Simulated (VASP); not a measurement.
A run of VASP 6.6.1:

Contents of POSCAR:

```
BeS
1.0
    3.3002359550      0.0000000000      0.0000000000
   -1.6501179775      2.8580881755      0.0000000000
    0.0000000000      0.0000000000      5.2552221164
Be S
2 2
Direct
    0.0000000000      0.0000000000      0.0000000000
    0.0000000000      0.0000000000      0.5000000000
    0.3333333333      0.6666666667      0.2500000000
    0.6666666667      0.3333333333      0.7500000000
```

Contents of INCAR.step1:

```
  ALGO = Normal
  EDIFF = 1E-8
  ENCUT = 500
  GGA = PE
  ISMEAR = 0
  LASPH = True
  LCHARG = False
  LREAL = False
  LWAVE = True
  NELM = 80
  PREC = Accurate
  SIGMA = 0.01
```

The input INCAR.step2:

```
  ALGO = Exact
  EDIFF = 1E-8
  ENCUT = 500
  GGA = PE
  ISMEAR = 0
  ISTART = 1
  LASPH = True
  LCHARG = False
  LOPTICS = True
  LREAL = False
  LWAVE = True
  NBANDS = 73
  NELM = 1
  PREC = Accurate
  SIGMA = 0.01
```

Contents of INCAR.step3:

```
  ALGO = EVGW0
  EDIFF = 1E-8
  ENCUT = 500
  ENCUTGW = 150.0
  GGA = PE
  ISMEAR = 0
  ISTART = 1
  LASPH = True
  LCHARG = False
  LREAL = False
  LWAVE = False
  NBANDS = 73
  NBANDSGW = 16
  NELMGW = 1
  NOMEGA = 96
  OMEGAMAX = 30
  PREC = Accurate
  PRECFOCK = Fast
  SIGMA = 0.01
```

Contents of KPOINTS:

```
k-points
0
Gamma
  6 6 2
```

Potentials or basis: VASP PAW PBE potentials, release 64 (Be_GW, S_GW).

The run is started by

```console
$ cat potpaw_PBE.64/Be_GW/POTCAR potpaw_PBE.64/S_GW/POTCAR > POTCAR
$ cp INCAR.step1 INCAR
$ mpirun -np 1 vasp_std > vasp.out
$ cp INCAR.step2 INCAR
$ mpirun -np 1 vasp_std > vasp.out
$ cp INCAR.step3 INCAR
$ mpirun -np 1 vasp_std > vasp.out
```

Hardware: 1 thread of Intel(R) Xeon(R) 6975P-C (Granite Rapids), on a shared host.

Estimate the wall time of this run.

Run time: 2.8 min on 1 thread of Intel(R) Xeon(R) 6975P-C (Granite Rapids) (shared host), peak memory 0.66 GiB. Counts: k points 14.
